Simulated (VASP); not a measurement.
# ZnNi (P4/mmm) in VASP: a series of runs

The runs below take ZnNi through single point, with LDA.

Program: VASP 6.6.1. These are calculated values, not measurements. Logs are shortened: lines on timing, memory, paths and dates and some standing lists are left out, and cuts for length are marked.

## (1) The cell of the first run

Symmetry: P4/mmm, No. 123, tetragonal system. Conventional cell: a = 2.754 Å, b = 2.754 Å, c = 3.214 Å, α = 90.00°, β = 90.00°, γ = 90.00°. Within 3.3 Å of Zn (site symmetry 4/mmm) lie 8 Ni at 2.52 Å and 6 Zn at 2.75 to 3.21 Å. Ni (site symmetry 4/mmm) has 8 Zn at 2.52 Å and 6 Ni at 2.75 to 3.21 Å within 3.3 Å.

## (2) Single point, LDA, collinear spin, ferromagnetic start

Input file INCAR:

```
SYSTEM = ZnNi
PREC = Accurate
ENCUT = 520
EDIFF = 1E-6
ISMEAR = -1
SIGMA = 0.05
LREAL = .False.
LASPH = .True.
NELM = 150
ALGO = Normal
ISIF = 2
LWAVE = .False.
LCHARG = .True.
ISPIN = 2
MAGMOM = 0 0 2 2
LORBIT = 11
LMAXMIX = 4
LELF = .True.
LVHAR = .True.
NBANDS = 34
```

Input file KPOINTS:

```
Automatic mesh
0
Gamma
  10 5 9
  0 0 0
```

Input file POSCAR:

```
ZnNi
1.0
    2.7541809100      0.0000000000      0.0000000000
    0.0000000000      5.5083618300      0.0000000000
    0.0000000000      0.0000000000      3.2140000000
Zn Ni
2 2
Direct
    0.5000000000      0.2500000000      0.5000000000
    0.5000000000      0.7500000000      0.5000000000
    0.0000000000      0.0000000000      0.0000000000
    0.0000000000      0.5000000000      0.0000000000
```

Potentials or basis: VASP PAW LDA potentials, release 64 (Zn, Ni).

Run with:

```sh
$ cat potpaw_LDA.64/Zn/POTCAR potpaw_LDA.64/Ni/POTCAR > POTCAR
$ mpirun -np 1 vasp_std > vasp.out
```

OUTCAR:

```text
SYSTEM = ZnNi
   PREC = Accurate
   ENCUT = 520
   EDIFF = 1E-6
   ISMEAR = -1
   LREAL = .False.
   LASPH = .True.
   NELM = 150
   ISIF = 2
   ISPIN = 2
   LORBIT = 11

 ion  position               nearest neighbor table
   1  0.500  0.250  0.500-   3 2.52   4 2.52   3 2.52   4 2.52   3 2.52   4 2.52   3 2.52   4 2.52
                             2 2.75   2 2.75
   2  0.500  0.750  0.500-   3 2.52   4 2.52   3 2.52   4 2.52   3 2.52   4 2.52   3 2.52   4 2.52
                             1 2.75   1 2.75
   3  0.000  0.000  0.000-   1 2.52   2 2.52   1 2.52   2 2.52   1 2.52   2 2.52   1 2.52   2 2.52
                             4 2.75   4 2.75
   4  0.000  0.500  0.000-   1 2.52   2 2.52   1 2.52   2 2.52   1 2.52   2 2.52   1 2.52   2 2.52
                             3 2.75   3 2.75

  LATTYP: Found a simple orthorhombic cell.
 ALAT       =     2.7541809100
 B/A-ratio  =     1.1669531178
 C/A-ratio  =     2.0000000036

  Lattice vectors:

 A1 = (  -2.7541809100,   0.0000000000,   0.0000000000)
 A2 = (   0.0000000000,   0.0000000000,   3.2140000000)
 A3 = (   0.0000000000,   5.5083618300,   0.0000000000)

Analysis of symmetry for initial positions (statically):
=====================================================================
 Subroutine PRICEL returns following result:

  LATTYP: Found a simple tetragonal cell.
 ALAT       =     2.7541809100
 C/A-ratio  =     1.1669531178
[... 12 lines left out ...]
 Subroutine GETGRP returns: Found  8 space group operations
 (whereof  8 operations were pure point group operations)
 out of a pool of  8 trial point group operations.

The static configuration has the point symmetry D_2h.

Analysis of symmetry for dynamics (positions and initial velocities):
=====================================================================
 Subroutine PRICEL returns following result:

  LATTYP: Found a simple tetragonal cell.
 ALAT       =     2.7541809100
 C/A-ratio  =     1.1669531178
[... 12 lines left out ...]
 Subroutine GETGRP returns: Found  8 space group operations
 (whereof  8 operations were pure point group operations)
 out of a pool of  8 trial point group operations.

The dynamic configuration has the point symmetry D_2h.

Analysis of structural, dynamic, and magnetic symmetry:
=====================================================================
 Subroutine PRICEL returns following result:

  LATTYP: Found a simple tetragonal cell.
 ALAT       =     2.7541809100
 C/A-ratio  =     1.1669531178
[... 12 lines left out ...]
 Subroutine GETGRP returns: Found  8 space group operations
 (whereof  8 operations were pure point group operations)
 out of a pool of  8 trial point group operations.

The overall configuration has the point symmetry D_2h.

 Subroutine INISYM returns: Found  8 space group operations
 (whereof  8 operations are pure point group operations),
 and found     2 'primitive' translations

----------------------------------------------------------------------------------------

                                     Primitive cell

  volume of cell :      24.3798

  direct lattice vectors                    reciprocal lattice vectors
     2.754180910  0.000000000  0.000000000     0.363084355  0.000000000  0.000000000
     0.000000000  2.754180915  0.000000000     0.000000000  0.363084355  0.000000000
     0.000000000  0.000000000  3.214000000     0.000000000  0.000000000  0.311138768

  length of vectors
     2.754180910  2.754180915  3.214000000     0.363084355  0.363084355  0.311138768

  position of ions in fractional coordinates (direct lattice)
     0.500000000  0.500000000  0.500000000
     0.000000000  0.000000000  0.000000000

  ion indices of the primitive-cell ions
   primitive index   ion index
                 1           1
                 2           3

----------------------------------------------------------------------------------------

 KPOINTS: Automatic mesh

Automatic generation of k-mesh.
 Grid dimensions read from file:
 generate k-points for:   10    5    9

 Generating k-lattice:

  Cartesian coordinates                     Fractional coordinates (reciprocal lattice)
     0.036308436  0.000000000  0.000000000     0.100000000  0.000000000  0.000000000
     0.000000000  0.036308435  0.000000000     0.000000000  0.200000000  0.000000000
     0.000000000  0.000000000  0.034570974     0.000000000  0.000000000  0.111111111

  Length of vectors
     0.036308436  0.036308435  0.034570974

  Shift w.r.t. Gamma in fractional coordinates (k-lattice)
     0.000000000  0.000000000  0.000000000

 Subroutine IBZKPT returns following result:
 ===========================================

 Found     90 irreducible k-points:

 Following reciprocal coordinates:
            Coordinates               Weight
  0.000000  0.000000  0.000000      1.000000
  0.100000  0.000000  0.000000      2.000000
  0.200000  0.000000  0.000000      2.000000
  0.300000  0.000000  0.000000      2.000000
  0.400000  0.000000  0.000000      2.000000
  0.500000  0.000000  0.000000      1.000000
[... 16 lines left out ...]
  0.400000  0.000000  0.111111      4.000000
  0.500000  0.000000  0.111111      2.000000
 [... further k-points ...]
   k-points           NKPTS =     90   k-points in BZ     NKDIM =     90   number of bands    NBANDS=     34
   number of dos      NEDOS =    301   number of ions     NIONS =      4
   total plane-waves  NPLWV =  20160
   dimension x,y,z NGX =    20 NGY =   42 NGZ =   24
   dimension x,y,z NGXF=    40 NGYF=   84 NGZF=   48
   ions per type =               2   2
   NGX,Y,Z   is equivalent  to a cutoff of  12.07, 12.68, 12.41 a.u.
   NGXF,Y,Z  is equivalent  to a cutoff of  24.14, 25.35, 24.83 a.u.
 SYSTEM =  ZnNi
   PREC   = accura    normal or accurate (medium, high low for compatibility)
   ISTART =      0    job   : 0-new  1-cont  2-samecut
   ICHARG =      2    charge: 1-file 2-atom 10-const
   ISPIN  =      2    spin polarized calculation?
   LNONCOLLINEAR =      F non collinear calculations
   LSORBIT =      F    spin-orbit coupling
   LASPH  =      T    aspherical Exc in radial PAW
   ENCUT  =  520.0 eV  38.22 Ry    6.18 a.u.   5.12 10.24  5.98*2*pi/ulx,y,z
   NELM   =    150;   NELMIN=  2; NELMDL= -5     # of ELM steps
   EDIFF  = 0.1E-05   stopping-criterion for ELM
   LREAL  =      F    real-space projection
   EDIFFG = 0.1E-04   stopping-criterion for IOM
   NSW    =      0    number of steps for IOM
   IBRION =     -1    ionic relax: 0-MD 1-quasi-New 2-CG
   NFREE  =      0    steps in history (QN), initial steepest desc. (CG)
   ISIF   =      2    stress and relaxation
   ISYM   =      2    0-nonsym 1-usesym 2-fastsym
   POTIM  = 0.5000    time-step for ionic-motion
   TEBEG  =    0.0;   TEEND  =   0.0 temperature during run
   PSTRESS=    0.0 pullay stress
   NELECT =      44.0000    total number of electrons
   NUPDOWN=      -1.0000    fix difference up-down
   EMIN   =  10.00;   EMAX   =-10.00  energy-range for DOS
   EFERMI =   0.00;   METHOD = LEGACY
   ISMEAR =    -1;   SIGMA  =   0.05  broadening in eV -4-tet -1-fermi 0-gaus
   EFERMI_NEDOS =   21; number of points for ismear=-14 and -15
   IALGO  =     38    algorithm
   IMIX   =      4    mixing-type and parameters
     AMIX     =   0.40;   BMIX     =  1.00
     AMIX_MAG =   1.60;   BMIX_MAG =  1.00
  volume/ion in A,a.u.               =      12.19        82.26
  Fermi-wavevector in a.u.,A,eV,Ry     =   1.581996  2.989539 34.051467  2.502712
  Thomas-Fermi vector in A             =   2.681987
   LORBIT       =     11    0 simple, 1 ext, 2 COOP (PROOUT), +10 PAW based schemes
   GGA     = CA    functional components
   LHFCALC =     F    Hartree Fock is set to
   AEXX    =    0.0000 exact exchange contribution
   IVDW    =     0    specifies the selected vdW correction
   LEPSILON=     F    determine dielectric tensor
   LRPA    =     F    only Hartree local field effects (RPA)
 spin polarized calculation
  energy-cutoff  :      520.00
  volume of cell :       48.76
 maximum number of plane-waves:      1327
   NGX = 11   NGY = 21   NGZ = 11

 number of electron      44.0000001 magnetization      -0.0004716

 number of electron      44.0000001 magnetization       0.0006709

 Free energy of the ion-electron system (eV)
  ---------------------------------------------------
  ext. energy  EPLUGINS =         0.00000000
  ---------------------------------------------------
  free energy    TOTEN  =       -17.90285673 eV

  energy without entropy =      -17.88815103  energy(sigma->0) =      -17.89550388

 E-fermi :   5.6759     XC(G=0): -13.0187

 val. band max:        5.6735033166   @ k =   0.4000   0.4000   0.3333
 cond. band min:       5.7650790493   @ k =   0.5000   0.2000   0.0000
 fundamental gap:      0.0915757327
 Fermi energy:         5.6758828226

 spin component 1

 k-point     1 :       0.0000    0.0000    0.0000
  band No.  band energies     occupation
      1      -4.2605      1.00000
      2      -1.9617      1.00000
      3      -1.8686      1.00000
      4      -1.8440      1.00000
      5      -1.5300      1.00000
      6      -1.4989      1.00000
[... 877 lines left out ...]
     33      20.2599      0.00000
     34      20.9983      0.00000

 [... further k-points ...]

 spin component 2

 k-point     1 :       0.0000    0.0000    0.0000
  band No.  band energies     occupation
      1      -4.2605      1.00000
      2      -1.9617      1.00000
      3      -1.8686      1.00000
      4      -1.8440      1.00000
      5      -1.5300      1.00000
      6      -1.4989      1.00000
[... 877 lines left out ...]
     33      20.2599      0.00000
     34      20.9983      0.00000

 [... further k-points ...]
[... 5 lines left out ...]
  --------------------------------------------------------------------------------------
  -------------------------------------------------------------------------------------
  Total       -4.4706093     -4.4684346     -3.9307227      0.0000000      0.0000000      0.0000000
  in kB     -146.8982112   -146.8267529   -129.1582608      0.0000000      0.0000000      0.0000000
  external PRESSURE =    -140.9610750 kB  Pullay stress =       0.0000000 kB

 VOLUME and BASIS-vectors are now :
 -----------------------------------------------------------------------------
  energy-cutoff  :      520.00
  volume of cell :       48.76
      direct lattice vectors                 reciprocal lattice vectors
     2.754180910  0.000000000  0.000000000     0.363084355  0.000000000  0.000000000
     0.000000000  5.508361830  0.000000000     0.000000000  0.181542177  0.000000000
     0.000000000  0.000000000  3.214000000     0.000000000  0.000000000  0.311138768

 POSITION                                       TOTAL-FORCE (eV/Angst)
 -----------------------------------------------------------------------------------
      1.37709      1.37709      1.60700        -0.000000     -0.000000     -0.000000
      1.37709      4.13127      1.60700        -0.000000     -0.000000     -0.000000
      0.00000      0.00000      0.00000         0.000000     -0.000000      0.000000
      0.00000      2.75418      0.00000         0.000000      0.000000      0.000000
 -----------------------------------------------------------------------------------
    total drift:                               -0.000000      0.000000      0.000000

  FREE ENERGIE OF THE ION-ELECTRON SYSTEM (eV)
  ---------------------------------------------------
  free  energy   TOTEN  =       -17.9028567296 eV

  energy  without entropy=      -17.8881510307  energy(sigma->0) =      -17.89550388

 total charge

# of ion       s       p       d       tot
------------------------------------------
    1        0.612   0.545   9.748  10.904
    2        0.612   0.545   9.748  10.904
    3        0.424   0.412   8.436   9.272
    4        0.424   0.412   8.436   9.272
--------------------------------------------------
tot          2.073   1.913  36.367  40.353

 magnetization (x)

# of ion       s       p       d       tot
------------------------------------------
    1       -0.000  -0.000  -0.000  -0.000
    2       -0.000  -0.000  -0.000  -0.000
    3        0.000   0.000   0.000   0.000
    4        0.000   0.000   0.000   0.000
--------------------------------------------------
tot         -0.000  -0.000   0.000   0.000
```

Wall time 2.2 min (1 thread of AMD EPYC 9R45 (Zen 5), shared host); peak memory 0.27 GiB.

Results:

* Free energy: -17.9029 eV
* Pressure: -14.1 GPa
* Band gap on the k mesh: zero (filled and empty bands overlap)
* Net moment: 0.00 μB per cell
* Valence electrons inside the program's atomic spheres: Zn 10.90; Ni 9.27

Stress tensor (GPa, compression positive):
```
-14.69   0.00   0.00
  0.00 -14.68   0.00
  0.00   0.00 -12.92
```

Caveat: the cell stands under tension; the moments typed at the start vanished in this run.

(Part 1 of 2 ends here.)

The gap in the log of VASP goes by the Fermi energy; the results here count the filled bands.